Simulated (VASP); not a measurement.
# Sn3Te (Pm-3m) in VASP: elastic constants with PBEsol

Aim: the elastic constants of Sn3Te with PBEsol.

Everything below comes from runs of VASP 6.6.1. Logs are shortened: lines on timing, memory, paths and dates and some standing lists are left out, and cuts for length are marked.

**1. The cell of the first run**

Symmetry: Pm-3m, No. 221, cubic system. Conventional cell: a = 4.866 Å, b = 4.866 Å, c = 4.866 Å, α = 90.00°, β = 90.00°, γ = 90.00°. Te (site symmetry m-3m) has 12 Sn at 3.44 Å within 4.5 Å. Within 4.5 Å of Sn (site symmetry 4/mmm) lie 4 Te at 3.44 Å and 8 Sn at 3.44 Å.

**2. Elastic constants, PBEsol**

Contents of INCAR:

```
PREC = Accurate ; ENCUT = 600
EDIFF = 1E-8 ; ISMEAR = -1
SIGMA = 0.05 ; LREAL = False
LASPH = True ; NELM = 60
ALGO = Normal ; ISIF = 3
LWAVE = False ; LCHARG = False
GGA = PS ; IBRION = 6
NFREE = 2 ; POTIM = 0.015
NSW = 1
```

Contents of KPOINTS:

```
regular mesh
0
Gamma
  6 6 6
```

Contents of POSCAR:

```
Sn3Te
1.0
    4.8656220000      0.0000000000      0.0000000000
    0.0000000000      4.8656220000      0.0000000000
    0.0000000000      0.0000000000      4.8656220000
Te Sn
1 3
Direct
    0.0000000000      0.0000000000      0.0000000000
    0.0000000000      0.5000000000      0.5000000000
    0.5000000000      0.0000000000      0.5000000000
    0.5000000000      0.5000000000      0.0000000000
```

Potentials or basis: VASP PAW PBE potentials, release 64 (Te, Sn_d).

Started as:

```
$ cat potpaw_PBE.64/Te/POTCAR potpaw_PBE.64/Sn_d/POTCAR > POTCAR
$ mpirun -np 1 vasp_std > vasp.out
```

OUTCAR:

```text
PREC = Accurate
   ENCUT = 600
   EDIFF = 1E-8
   ISMEAR = -1
   LREAL = False
   LASPH = True
   NELM = 60
   ISIF = 3
   GGA = PS
   IBRION = 6
   NFREE = 2
   POTIM = 0.015
   NSW = 1

 ion  position               nearest neighbor table
   1  0.000  0.000  0.000-   2 3.44   3 3.44   4 3.44   2 3.44   3 3.44   2 3.44   4 3.44   2 3.44
                             3 3.44   4 3.44   3 3.44   4 3.44
   2  0.000  0.500  0.500-   1 3.44   3 3.44   4 3.44   1 3.44   4 3.44   1 3.44   3 3.44   1 3.44
                             3 3.44   4 3.44   4 3.44   3 3.44
   3  0.500  0.000  0.500-   1 3.44   2 3.44   4 3.44   1 3.44   4 3.44   2 3.44   4 3.44   4 3.44
                             1 3.44   2 3.44   1 3.44   2 3.44
   4  0.500  0.500  0.000-   1 3.44   2 3.44   3 3.44   2 3.44   3 3.44   1 3.44   3 3.44   3 3.44
                             1 3.44   2 3.44   2 3.44   1 3.44

  LATTYP: Found a simple cubic cell.
 ALAT       =     4.8656220000

  Lattice vectors:

 A1 = (   4.8656220000,   0.0000000000,   0.0000000000)
 A2 = (   0.0000000000,   4.8656220000,   0.0000000000)
 A3 = (   0.0000000000,   0.0000000000,   4.8656220000)

Analysis of symmetry for initial positions (statically):
=====================================================================
 Subroutine PRICEL returns:
 Original cell was already a primitive cell.

 Routine SETGRP: Setting up the symmetry group for a
 simple cubic supercell.

 Subroutine GETGRP returns: Found 48 space group operations
 (whereof 48 operations were pure point group operations)
 out of a pool of 48 trial point group operations.

The static configuration has the point symmetry O_h .

Analysis of symmetry for dynamics (positions and initial velocities):
=====================================================================
 Subroutine PRICEL returns:
 Original cell was already a primitive cell.

 Routine SETGRP: Setting up the symmetry group for a
 simple cubic supercell.

 Subroutine GETGRP returns: Found 48 space group operations
 (whereof 48 operations were pure point group operations)
 out of a pool of 48 trial point group operations.

The dynamic configuration has the point symmetry O_h .

 Subroutine INISYM returns: Found 48 space group operations
 (whereof 48 operations are pure point group operations),
 and found     1 'primitive' translations

----------------------------------------------------------------------------------------

                                     Primitive cell

  volume of cell :     115.1901

  direct lattice vectors                    reciprocal lattice vectors
     4.865622000  0.000000000  0.000000000     0.205523569  0.000000000  0.000000000
     0.000000000  4.865622000  0.000000000     0.000000000  0.205523569  0.000000000
     0.000000000  0.000000000  4.865622000     0.000000000  0.000000000  0.205523569

  length of vectors
     4.865622000  4.865622000  4.865622000     0.205523569  0.205523569  0.205523569

  position of ions in fractional coordinates (direct lattice)
     0.000000000  0.000000000  0.000000000
     0.000000000  0.500000000  0.500000000
     0.500000000  0.000000000  0.500000000
     0.500000000  0.500000000  0.000000000

  ion indices of the primitive-cell ions
   primitive index   ion index
[... 117 lines left out ...]
  ---------------------------------------------------
  free energy    TOTEN  =       -16.07962284 eV

  energy without entropy =      -16.05551453  energy(sigma->0) =      -16.06756868

------------------------ aborting loop because EDIFF is reached ----------------------------------------

  FORCE on cell =-STRESS in cart. coord.  units (eV):
  Direction    XX          YY          ZZ          XY          YZ          ZX
  --------------------------------------------------------------------------------------
  -------------------------------------------------------------------------------------
  Total       -1.6982896     -1.6982896     -1.6982896     -0.0000000     -0.0000000      0.0000000
  in kB      -23.6214875    -23.6214875    -23.6214875     -0.0000000     -0.0000000      0.0000000
  external PRESSURE =     -23.6214875 kB  Pullay stress =       0.0000000 kB
[... 95 lines left out ...]
  FREE ENERGIE OF THE ION-ELECTRON SYSTEM (eV)
  ---------------------------------------------------
  free  energy   TOTEN  =       -16.1024760700 eV

  energy  without entropy=      -16.0778125205  energy(sigma->0) =      -16.09014430

[... ionic steps 4 to 16 ...]

--------------------------------------- Ionic step       17  -------------------------------------------

 number of electron      47.9999995 magnetization

------------------------ aborting loop because EDIFF is reached ----------------------------------------
[... 71 lines left out ...]
--------------------------------------- Ionic step       19  -------------------------------------------

 number of electron      47.9999995 magnetization

 Free energy of the ion-electron system (eV)
  ---------------------------------------------------
  ext. energy  EPLUGINS =         0.00000000
  ---------------------------------------------------
  free energy    TOTEN  =       -16.07963382 eV

  energy without entropy =      -16.05557488  energy(sigma->0) =      -16.06760435

 E-fermi :   7.4686     XC(G=0): -10.2005

 val. band max:        7.4519926843   @ k =   0.0000   0.1667   0.0000
 cond. band min:       7.4997540200   @ k =   0.0000   0.0000   0.1667
 fundamental gap:      0.0477613357
 Fermi energy:         7.4685575455

 k-point     1 :       0.0000    0.0000    0.0000
  band No.  band energies     occupation
      1     -14.0583      2.00000
      2     -14.0583      2.00000
      3     -14.0583      2.00000
      4     -14.0395      2.00000
      5     -14.0394      2.00000
      6     -14.0170      2.00000
[... 733 lines left out ...]
     27       9.4184      0.00000
     28       9.4184      0.00000

 [... further k-points ...]

------------------------ aborting loop because EDIFF is reached ----------------------------------------

  FORCE on cell =-STRESS in cart. coord.  units (eV):
  Direction    XX          YY          ZZ          XY          YZ          ZX
  --------------------------------------------------------------------------------------
  -------------------------------------------------------------------------------------
  Total       -1.6966983     -1.6963899     -1.6961796      0.0000000      0.0000000      0.0000000
  in kB      -23.5993538    -23.5950640    -23.5921387      0.0000000      0.0000000      0.0000000
  external PRESSURE =     -23.5955188 kB  Pullay stress =       0.0000000 kB
[... 19 lines left out ...]
  FREE ENERGIE OF THE ION-ELECTRON SYSTEM (eV)
  ---------------------------------------------------
  free  energy   TOTEN  =       -16.0796338210 eV

  energy  without entropy=      -16.0555748788  energy(sigma->0) =      -16.06760435

 INTERNAL STRAIN TENSORS FROM STRAINED CELLS
 ============================================

 INTERNAL STRAIN TENSOR FOR ION    1 for displacements in x,y,z  (eV/Angst):
          X           Y           Z          XY          YZ          ZX
  --------------------------------------------------------------------------------
  x     0.00000     0.00000     0.00000     0.00000     0.00000     0.00000
  y     0.00000     0.00000     0.00000     0.00000     0.00000     0.00000
  z     0.00000     0.00000     0.00000     0.00000    -0.00000     0.00000

 INTERNAL STRAIN TENSORS FROM DISPLACED ATOMS
 ============================================

 INTERNAL STRAIN TENSOR FOR ION    1 for displacements in x,y,z  (eV/Angst):
          X           Y           Z          XY          YZ          ZX
  --------------------------------------------------------------------------------
  x     0.00000     0.00000     0.00000     0.00000     0.00000     0.00000
  y     0.00000     0.00000     0.00000     0.00000     0.00000     0.00000
  z     0.00000     0.00000     0.00000     0.00000     0.00000     0.00000

 INTERNAL STRAIN TENSOR FOR ION    4 for displacements in x,y,z  (eV/Angst):
          X           Y           Z          XY          YZ          ZX
  --------------------------------------------------------------------------------
  x     0.00000     0.00000     0.00000     0.00000     0.00000     0.00000
  y     0.00000     0.00000     0.00000     0.00000     0.00000     0.00000
  z     0.00000     0.00000     0.00000     0.00000     0.00000     0.00000

 Eigenvectors and eigenvalues of the dynamical matrix
 ----------------------------------------------------

   1 f  =    1.975928 THz    12.415122 2PiTHz   65.909865 cm-1     8.171778 meV
             X         Y         Z           dx          dy          dz
      0.000000  0.000000  0.000000     0.079171   -0.618683    0.089739
      0.000000  2.432811  2.432811     0.042277    0.485807   -0.070466
      2.432811  0.000000  2.432811    -0.062167   -0.330377   -0.070466
      2.432811  2.432811  0.000000    -0.062167    0.485807    0.047921
[... 71 lines left out ...]
  12 f/i=    1.491169 THz     9.369291 2PiTHz   49.740041 cm-1     6.166976 meV
             X         Y         Z           dx          dy          dz
      0.000000  0.000000  0.000000    -0.000000    0.000000    0.000000
      0.000000  2.432811  2.432811     0.000000    0.148000   -0.156809
      2.432811  0.000000  2.432811     0.673429    0.000000    0.156809
      2.432811  2.432811  0.000000    -0.673429   -0.148000   -0.000000

--------------------------------------------------------------------------------------------------------

 ELASTIC MODULI CONTR FROM IONIC RELAXATION (kBar)
 Direction    XX          YY          ZZ          XY          YZ          ZX
 --------------------------------------------------------------------------------
 XX           0.0000      0.0000      0.0000      0.0000      0.0000      0.0000
 YY           0.0000      0.0000      0.0000      0.0000      0.0000      0.0000
 ZZ           0.0000      0.0000      0.0000      0.0000      0.0000      0.0000
 XY           0.0000      0.0000      0.0000      0.0000      0.0000      0.0000
 YZ           0.0000      0.0000      0.0000      0.0000      0.0000      0.0000
 ZX           0.0000      0.0000      0.0000      0.0000      0.0000      0.0000
 --------------------------------------------------------------------------------

 TOTAL ELASTIC MODULI (kBar)
 Direction    XX          YY          ZZ          XY          YZ          ZX
 --------------------------------------------------------------------------------
 XX         371.8351    452.4667    452.4667      0.0000      0.0000      0.0000
 YY         452.4667    371.8351    452.4667      0.0000      0.0000     -0.0000
 ZZ         452.4667    452.4667    371.8351      0.0000      0.0000     -0.0000
 XY           0.0000      0.0000      0.0000     -6.5295      0.0000      0.0000
 YZ           0.0000      0.0000      0.0000      0.0000     -6.5295      0.0000
 ZX           0.0000     -0.0000     -0.0000      0.0000      0.0000     -6.5295
 --------------------------------------------------------------------------------
```

It took 86 min on 1 thread of Oxide Virtual Turin-like, shared host; peak memory 0.55 GiB.

Results:

```
Elastic constants C11, C12, C44                         : 35, 43, -1 GPa
Voigt bulk modulus                                      : 40 GPa
Highest phonon frequency at Γ, LO-TO splitting left out : 66 cm⁻¹
Most unstable mode                                      : 50i cm⁻¹
```

Phonon frequencies in cm⁻¹ (negative: imaginary):
| q point | frequencies |
| --- | --- |
| (0.000, 0.000, 0.000) | -50 -50 -50 -43 -43 -43 0 0 0 66 66 66 |

Elastic tensor in Voigt notation (GPa, in the Cartesian axes of the cell as first typed):
```
35 43 43  0  0  0
43 35 43  0  0  0
43 43 35  0  0  0
 0  0  0 -1  0  0
 0  0  0  0 -1  0
 0  0  0  0  0 -1
```

Clamped-ion elastic tensor (GPa):
```
35 43 43  0  0  0
43 35 43  0  0  0
43 43 35  0  0  0
 0  0  0 -1  0  0
 0  0  0  0 -1  0
 0  0  0  0  0 -1
```

Note on the elastic constants: the cell is under a tension of 2.4 GPa (a pressure of −2.4 GPa), the mean of the first three numbers on OUTCAR's first "in kB" line. With IBRION = 6, VASP's tables follow a convention in which the nine constants of the upper-left block (C11, C12, …, C33) lack the cell's pressure, while stability, moduli and sound speeds follow from the slopes of stress against strain, which include it. So 2.4 GPa was taken from those nine, and the others, such as C44, are unchanged. That makes C11 35 GPa in place of 37, and the Voigt bulk modulus 40 GPa in place of 43. The table in the OUTCAR excerpt is as VASP printed it.

Caveat: the cell is under stress, which shifts elastic constants; some modes are imaginary; the elastic tensor has a negative eigenvalue, so either the cell is unstable as it stands or the mesh is too thin; the PAW data sets were made with another functional, which shifts forces and pressure a little; spin-orbit coupling is left out, which moves the levels of the heavy elements.
